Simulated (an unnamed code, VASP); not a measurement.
## One calculation of ZnSnN2, two programs

```xyz
4
Lattice="3.4674 0.0000 0.0000 -1.7337 2.9345 0.0000 0.0000 0.0000 5.4646" Properties=species:S:1:pos:R:3 pbc="T T T"
Zn    0.0000    1.9498   -0.0926
Sn    1.7337    0.9809    2.8045
N     0.0000    1.9439    2.0226
N     1.7337    0.9944    4.8286
```

Change from the starting cell: uniaxial x strain +2.3%.

Alike in both runs: task single point; functional PBE; k mesh 12 × 12 × 6; occupations fermi-dirac, width 0.02 eV; no spin polarisation.

|  | VASP | unnamed code |
| --- | --- | --- |
| version | VASP 6.6.1 | unnamed code |
| potentials or method | VASP PAW PBE potentials, release 64 (Zn, Sn_d, N) | plane waves, PAW |
| plane-wave cutoff (eV) | 520 | 420 |
| valence electrons in the cell | 36 | 36 |

```csv
,VASP,unnamed code,unnamed code less VASP
pressure (GPa),1.7,1.4,-0.31
"traceless stress, the component that is largest in VASP (GPa)",-2.28,-2.29,-0.002
rms of the force components (eV/Å),0.082,0.081,-0.0012
```

Atom by atom the forces differ by 0.003 eV/Å (rms over components). The functional is the same, so the differences come from potentials, cutoffs and numerics.
